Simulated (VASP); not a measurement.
# Mn3ZnNi (Pm-3m) in VASP: further runs

The runs below take Mn3ZnNi through single point, with PBE, PBE+D4.

Program: VASP 6.6.1. These are calculated values, not measurements. Logs are shortened: lines on timing, memory, paths and dates and some standing lists are left out, and cuts for length are marked.

## 1. The cell of the first run

Symmetry: Pm-3m, No. 221, cubic system. Conventional cell: a = 3.989 Å, b = 3.989 Å, c = 3.989 Å, α = 90.00°, β = 90.00°, γ = 90.00°. Mn (site symmetry 4/mmm) has 2 Ni at 1.99 Å within 2.6 Å. Within 3.7 Å of Zn (site symmetry m-3m) lie 12 Mn at 2.82 Å and 8 Ni at 3.45 Å. Within 2.6 Å of Ni (site symmetry m-3m) lie 6 Mn at 1.99 Å.

## 2. Single point, PBE

INCAR reads:

```
ALGO = Normal ; EDIFF = 1E-6
ENCUT = 600 ; GGA = PE
GGA_COMPAT = False ; ISIF = 2
ISMEAR = -1 ; LASPH = True
LCHARG = True ; LELF = True
LREAL = False ; LVHAR = True
LWAVE = False ; NBANDS = 38
NELM = 120 ; PREC = Accurate
SIGMA = 0.1
```

KPOINTS reads:

```
k-points
0
Gamma
  5 5 5
```

POSCAR reads:

```
Mn3ZnNi
1.0
    3.9892460000      0.0000000000      0.0000000000
    0.0000000000      3.9892460000      0.0000000000
    0.0000000000      0.0000000000      3.9892460000
Mn Zn Ni
3 1 1
Direct
    0.0000000000      0.5000000000      0.5000000000
    0.5000000000      0.0000000000      0.5000000000
    0.5000000000      0.5000000000      0.0000000000
    0.0000000000      0.0000000000      0.0000000000
    0.5000000000      0.5000000000      0.5000000000
```

Potentials or basis: VASP PAW PBE potentials, release 64 (Mn_pv, Zn, Ni).

Started as:

```console
$ cat potpaw_PBE.64/Mn_pv/POTCAR potpaw_PBE.64/Zn/POTCAR potpaw_PBE.64/Ni/POTCAR > POTCAR
$ mpirun -np 1 vasp_std > vasp.out
```

OUTCAR:

```text
EDIFF = 1E-6
   ENCUT = 600
   GGA = PE
   ISIF = 2
   ISMEAR = -1
   LASPH = True
   LREAL = False
   NELM = 120
   PREC = Accurate

 ion  position               nearest neighbor table
   1  0.000  0.500  0.500-   5 1.99   5 1.99   4 2.82   2 2.82   3 2.82   4 2.82   2 2.82   4 2.82
                             4 2.82   2 2.82   3 2.82   3 2.82   3 2.82   2 2.82
   2  0.500  0.000  0.500-   5 1.99   5 1.99   4 2.82   1 2.82   3 2.82   4 2.82   1 2.82   3 2.82
                             3 2.82   3 2.82   1 2.82   4 2.82   4 2.82   1 2.82
   3  0.500  0.500  0.000-   5 1.99   5 1.99   4 2.82   1 2.82   1 2.82   2 2.82   2 2.82   2 2.82
                             4 2.82   2 2.82   1 2.82   4 2.82   1 2.82   4 2.82
   4  0.000  0.000  0.000-   1 2.82   2 2.82   3 2.82   1 2.82   2 2.82   1 2.82   3 2.82   1 2.82
                             2 2.82   3 2.82   2 2.82   3 2.82
   5  0.500  0.500  0.500-   1 1.99   2 1.99   3 1.99   3 1.99   2 1.99   1 1.99

  LATTYP: Found a simple cubic cell.
 ALAT       =     3.9892460000

  Lattice vectors:

 A1 = (   3.9892460000,   0.0000000000,   0.0000000000)
 A2 = (   0.0000000000,   3.9892460000,   0.0000000000)
 A3 = (   0.0000000000,   0.0000000000,   3.9892460000)

Analysis of symmetry for initial positions (statically):
=====================================================================
 Subroutine PRICEL returns:
 Original cell was already a primitive cell.

 Routine SETGRP: Setting up the symmetry group for a
 simple cubic supercell.

 Subroutine GETGRP returns: Found 48 space group operations
 (whereof 48 operations were pure point group operations)
 out of a pool of 48 trial point group operations.

The static configuration has the point symmetry O_h .

Analysis of symmetry for dynamics (positions and initial velocities):
=====================================================================
 Subroutine PRICEL returns:
 Original cell was already a primitive cell.

 Routine SETGRP: Setting up the symmetry group for a
 simple cubic supercell.

 Subroutine GETGRP returns: Found 48 space group operations
 (whereof 48 operations were pure point group operations)
 out of a pool of 48 trial point group operations.

The dynamic configuration has the point symmetry O_h .

 Subroutine INISYM returns: Found 48 space group operations
 (whereof 48 operations are pure point group operations),
 and found     1 'primitive' translations

[... 80 lines left out ...]
   LNONCOLLINEAR =      F non collinear calculations
   LSORBIT =      F    spin-orbit coupling
   LASPH  =      T    aspherical Exc in radial PAW
   ENCUT  =  600.0 eV  44.10 Ry    6.64 a.u.   7.97  7.97  7.97*2*pi/ulx,y,z
   NELM   =    120;   NELMIN=  2; NELMDL= -5     # of ELM steps
   EDIFF  = 0.1E-05   stopping-criterion for ELM
   LREAL  =      F    real-space projection
[... 7 lines left out ...]
   TEBEG  =    0.0;   TEEND  =   0.0 temperature during run
   PSTRESS=    0.0 pullay stress
   NELECT =      61.0000    total number of electrons
   NUPDOWN=      -1.0000    fix difference up-down
   EMIN   =  10.00;   EMAX   =-10.00  energy-range for DOS
   EFERMI =   0.00;   METHOD = LEGACY
   ISMEAR =    -1;   SIGMA  =   0.10  broadening in eV -4-tet -1-fermi 0-gaus
   EFERMI_NEDOS =   21; number of points for ismear=-14 and -15
   IALGO  =     38    algorithm
   IMIX   =      4    mixing-type and parameters
     AMIX     =   0.40;   BMIX     =  1.00
     AMIX_MAG =   1.60;   BMIX_MAG =  1.00
  volume/ion in A,a.u.               =      12.70        85.68
  Fermi-wavevector in a.u.,A,eV,Ry     =   1.615452  3.052761 35.506906  2.609684
  Thomas-Fermi vector in A             =   2.710197
   LORBIT       =      0    0 simple, 1 ext, 2 COOP (PROOUT), +10 PAW based schemes
   GGA     = PE    functional components
   LHFCALC =     F    Hartree Fock is set to
   AEXX    =    0.0000 exact exchange contribution
   IVDW    =     0    specifies the selected vdW correction
   LEPSILON=     F    determine dielectric tensor
   LRPA    =     F    only Hartree local field effects (RPA)
 non-spin polarized calculation
  energy-cutoff  :      600.00
  volume of cell :       63.49
 maximum number of plane-waves:      2146
 NGX is ok and might be reduce to    32
   NGX = 15   NGY = 15   NGZ = 15

 number of electron      61.0000040 magnetization

 Free energy of the ion-electron system (eV)
  ---------------------------------------------------
  ext. energy  EPLUGINS =         0.00000000
  ---------------------------------------------------
  free energy    TOTEN  =       -25.70582017 eV

  energy without entropy =      -25.32030407  energy(sigma->0) =      -25.51306212

 E-fermi :   7.5596     XC(G=0): -12.6278

 val. band max:        7.4806452441   @ k =   0.2000   0.2000   0.2000
 cond. band min:       7.5756885734   @ k =   0.4000   0.2000   0.0000
 fundamental gap:      0.0950433294
 Fermi energy:         7.5595548936

 k-point     1 :       0.0000    0.0000    0.0000
  band No.  band energies     occupation
      1     -40.8655      2.00000
      2     -40.8655      2.00000
      3     -40.8655      2.00000
      4     -40.3427      2.00000
      5     -40.3427      2.00000
      6     -40.3427      2.00000
[... 399 lines left out ...]
     37       8.5920      0.00007
     38       8.5920      0.00007

------------------------ aborting loop because EDIFF is reached ----------------------------------------

  FORCE on cell =-STRESS in cart. coord.  units (eV):
  Direction    XX          YY          ZZ          XY          YZ          ZX
  --------------------------------------------------------------------------------------
  -------------------------------------------------------------------------------------
  Total       11.5031844     11.5031844     11.5031844      0.0000000     -0.0000000      0.0000000
  in kB      290.3061317    290.3061317    290.3061317      0.0000000     -0.0000000      0.0000000
  external PRESSURE =     290.3061317 kB  Pullay stress =       0.0000000 kB

 VOLUME and BASIS-vectors are now :
 -----------------------------------------------------------------------------
  energy-cutoff  :      600.00
  volume of cell :       63.49
      direct lattice vectors                 reciprocal lattice vectors
     3.989246000  0.000000000  0.000000000     0.250673937  0.000000000  0.000000000
     0.000000000  3.989246000  0.000000000     0.000000000  0.250673937  0.000000000
     0.000000000  0.000000000  3.989246000     0.000000000  0.000000000  0.250673937

 POSITION                                       TOTAL-FORCE (eV/Angst)
 -----------------------------------------------------------------------------------
      0.00000      1.99462      1.99462         0.000000      0.000000      0.000000
      1.99462      0.00000      1.99462         0.000000      0.000000      0.000000
      1.99462      1.99462      0.00000         0.000000      0.000000      0.000000
      0.00000      0.00000      0.00000         0.000000      0.000000      0.000000
      1.99462      1.99462      1.99462         0.000000      0.000000      0.000000
 -----------------------------------------------------------------------------------
    total drift:                                0.000000     -0.000000     -0.000000

  FREE ENERGIE OF THE ION-ELECTRON SYSTEM (eV)
  ---------------------------------------------------
  free  energy   TOTEN  =       -25.7058201670 eV

  energy  without entropy=      -25.3203040735  energy(sigma->0) =      -25.51306212
```

stdout:

```text
POSCAR found type information on POSCAR MnZnNi
 POSCAR found :  3 types and       5 ions
 scaLAPACK will be used
 LDA part: xc-table for (Slater+PW92), standard interpolation
 POSCAR, INCAR and KPOINTS ok, starting setup
 FFT: planning ... GRIDC
 FFT: planning ... GRID_SOFT
 FFT: planning ... GRID
 WAVECAR not read
 entering main loop
```

Wall time 80 s (1 thread of Intel Xeon 8259CL, shared host); peak memory 0.16 GiB.

Results:

| Quantity | Value |
| --- | --- |
| Free energy | -25.7058 eV |
| Pressure | 29.0 GPa |
| Band gap on the k mesh | zero (an odd number of electrons rules out a gap without spin polarisation) |

Levels at points of the mesh, in eV from the Fermi level:
| k point | band 26 | band 27 | band 28 | band 29 | band 30 | band 31 | band 32 | band 33 | band 34 | band 35 |
| --- | --- | --- | --- | --- | --- | --- | --- | --- | --- | --- |
| (0.00, 0.00, 0.00) | -0.30 | 0.27 | 0.27 | 0.27 | 0.39 | 0.39 | 0.39 | 0.61 | 0.61 | 0.61 |

Caveat: the cell stands under pressure; the run has no spin polarisation. Spin polarisation is off, so any magnetic state and its effect on volume and gap are missing.

## 3. Single point, PBE+D4

INCAR reads:

```
SYSTEM = Mn3ZnNi
PREC     = Accurate       ! precision mode
ENCUT    = 600            ! plane-wave cutoff, eV
EDIFF    = 1E-6           ! SCF threshold, eV
ISMEAR   = -4             ! smearing method
SIGMA    = 0.1            ! smearing width, eV
LREAL    = .FALSE.        ! projectors in reciprocal space
LASPH    = .TRUE.         ! aspherical terms in the spheres
NELM     = 120            ! most SCF steps
ALGO     = Normal         ! electronic algorithm
ISIF     = 2              ! what is computed and relaxed
LWAVE    = .FALSE.        ! write WAVECAR
LCHARG   = .TRUE.         ! write CHGCAR
GGA      = PE             ! functional
IVDW     = 13             ! dispersion correction
LELF     = .TRUE.         ! ELF
LVHAR    = .TRUE.       
NBANDS   = 38             ! bands
GGA_COMPAT= .FALSE.
```

KPOINTS reads:

```
Automatic mesh
0
G
  5 5 5
  0 0 0
```

POSCAR is that of step 2.

Potentials or basis: VASP PAW PBE potentials, release 64 (Mn_pv, Zn, Ni).

Started as:

```console
$ cat potpaw_PBE.64/Mn_pv/POTCAR potpaw_PBE.64/Zn/POTCAR potpaw_PBE.64/Ni/POTCAR > POTCAR
$ mpirun -np 1 vasp_std > vasp.out
```

OUTCAR:

```text
SYSTEM = Mn3ZnNi
   PREC = Accurate
   ENCUT = 600
   EDIFF = 1E-6
   ISMEAR = -4
   LREAL = .FALSE.
   LASPH = .TRUE.
   NELM = 120
   ISIF = 2
   GGA = PE
   IVDW = 13

 ion  position               nearest neighbor table
   1  0.000  0.500  0.500-   5 1.99   5 1.99   4 2.82   2 2.82   3 2.82   4 2.82   2 2.82   4 2.82
                             4 2.82   2 2.82   3 2.82   3 2.82   3 2.82   2 2.82
   2  0.500  0.000  0.500-   5 1.99   5 1.99   4 2.82   1 2.82   3 2.82   4 2.82   1 2.82   3 2.82
                             3 2.82   3 2.82   1 2.82   4 2.82   4 2.82   1 2.82
   3  0.500  0.500  0.000-   5 1.99   5 1.99   4 2.82   1 2.82   1 2.82   2 2.82   2 2.82   2 2.82
                             4 2.82   2 2.82   1 2.82   4 2.82   1 2.82   4 2.82
   4  0.000  0.000  0.000-   1 2.82   2 2.82   3 2.82   1 2.82   2 2.82   1 2.82   3 2.82   1 2.82
                             2 2.82   3 2.82   2 2.82   3 2.82
   5  0.500  0.500  0.500-   1 1.99   2 1.99   3 1.99   3 1.99   2 1.99   1 1.99

  LATTYP: Found a simple cubic cell.
 ALAT       =     3.9892460000

  Lattice vectors:

 A1 = (   3.9892460000,   0.0000000000,   0.0000000000)
 A2 = (   0.0000000000,   3.9892460000,   0.0000000000)
 A3 = (   0.0000000000,   0.0000000000,   3.9892460000)

Analysis of symmetry for initial positions (statically):
[... 174 lines left out ...]
 k-point     1 :       0.0000    0.0000    0.0000
  band No.  band energies     occupation
      1     -40.8819      2.00000
      2     -40.8819      2.00000
      3     -40.8819      2.00000
      4     -40.3476      2.00000
      5     -40.3476      2.00000
      6     -40.3476      2.00000
[... 399 lines left out ...]
     37       8.5886      0.00000
     38       8.5886      0.00000

------------------------ aborting loop because EDIFF is reached ----------------------------------------

  DFT-D4 for vdW energy calculation

  Edisp (eV):   -1.81655

  FORCE on cell =-STRESS in cart. coord.  units (eV):
  Direction    XX          YY          ZZ          XY          YZ          ZX
  --------------------------------------------------------------------------------------
  -------------------------------------------------------------------------------------
  Total       9.65811     9.65811     9.65811     0.00000     0.00000     0.00000
  in kB     243.74205   243.74205   243.74205     0.00000     0.00000     0.00000
  external pressure =      243.74 kB  Pullay stress =        0.00 kB

 VOLUME and BASIS-vectors are now :
 -----------------------------------------------------------------------------
  energy-cutoff  :      600.00
  volume of cell :       63.49
      direct lattice vectors                 reciprocal lattice vectors
     3.989246000  0.000000000  0.000000000     0.250673937  0.000000000  0.000000000
     0.000000000  3.989246000  0.000000000     0.000000000  0.250673937  0.000000000
     0.000000000  0.000000000  3.989246000     0.000000000  0.000000000  0.250673937

 POSITION                                       TOTAL-FORCE (eV/Angst)
 -----------------------------------------------------------------------------------
      0.00000      1.99462      1.99462         0.000000      0.000000      0.000000
      1.99462      0.00000      1.99462         0.000000      0.000000      0.000000
      1.99462      1.99462      0.00000         0.000000      0.000000      0.000000
      0.00000      0.00000      0.00000         0.000000      0.000000      0.000000
      1.99462      1.99462      1.99462         0.000000      0.000000      0.000000
 -----------------------------------------------------------------------------------
    total drift:                                0.000000     -0.000000     -0.000000

  FREE ENERGIE OF THE ION-ELECTRON SYSTEM (eV)
  ---------------------------------------------------
  free  energy   TOTEN  =       -27.2656641383 eV

  energy  without entropy=      -27.2656641383  energy(sigma->0) =      -27.26566414
```

Run time: 73 s. Hardware: 1 thread of Intel Xeon 8259CL, shared host; peak memory 0.16 GiB.

What came out:

* Free energy: -27.2657 eV
* Pressure: 24.4 GPa
* Band gap on the k mesh: zero (an odd number of electrons rules out a gap without spin polarisation)
* Dispersion energy per atom: -0.363 eV

Caveat: the cell stands under pressure; the run has no spin polarisation; tetrahedron occupations give inexact forces and stress in metals. Spin polarisation is off, so any magnetic state and its effect on volume and gap are missing.

## 4. Single point, PBE

INCAR reads:

```
SYSTEM = Mn3ZnNi
PREC = Accurate
ENCUT = 600
EDIFF = 1E-6
ISMEAR = 1
SIGMA = 0.01
LREAL = .FALSE.
LASPH = .TRUE.
NELM = 120
ALGO = Normal
ISIF = 2
LWAVE = .FALSE.
LCHARG = .TRUE.
GGA = PE
LELF = .TRUE.
LVHAR = .TRUE.
NBANDS = 38
GGA_COMPAT = .FALSE.
```

KPOINTS reads:

```
regular mesh
0
G
  5 5 5
  0 0 0
```

POSCAR is that of step 3.

Started as:

```console
$ cat potpaw_PBE.64/Mn_pv/POTCAR potpaw_PBE.64/Zn/POTCAR potpaw_PBE.64/Ni/POTCAR > POTCAR
$ mpirun -np 1 vasp_std > vasp.out
```

It took 78 s on 1 thread of Intel Xeon 8259CL, shared host; peak memory 0.16 GiB.

The run converged. Its results:

```yaml
Free_energy: -25.5103 eV
Pressure: 28.3 GPa
Band_gap_on_the_k_mesh: zero (an odd number of electrons rules out a gap without spin polarisation)
```

Levels at points of the mesh, in eV from the Fermi level:
| k point | band 28 | band 29 | band 30 | band 31 | band 32 | band 33 |
| --- | --- | --- | --- | --- | --- | --- |
| (0.00, 0.00, 0.00) | 0.24 | 0.24 | 0.37 | 0.37 | 0.37 | 0.57 |

Caveat: the cell stands under pressure; the run has no spin polarisation.

## 5. Summary

| level | smearing | gap on the mesh (eV) | pressure (GPa) |
| --- | --- | --- | --- |
| PBE | fermi-dirac 0.1 eV | none | 29.0 |
| PBE+D4 | tetrahedron | none | 24.4 |
| PBE | methfessel-paxton 0.01 eV | none | 28.3 |

Alike in all rows: task single point; potentials or basis VASP PAW PBE potentials, release 64 (Mn_pv, Zn, Ni); no spin polarisation; cell as given; k mesh 5 × 5 × 5; cutoff (eV) 600.

The pressure there spans 24.4 GPa (PBE+D4) to 29.0 GPa (PBE); a positive pressure means that this level wants a larger cell, a negative one a smaller.

Caveats: the cell stands under pressure; the run has no spin polarisation; tetrahedron occupations give inexact forces and stress in metals (at least some runs).

Absolute energies hang on the potentials; compare differences alone.

The gap in the log of VASP goes by the Fermi energy; the results here count the filled bands.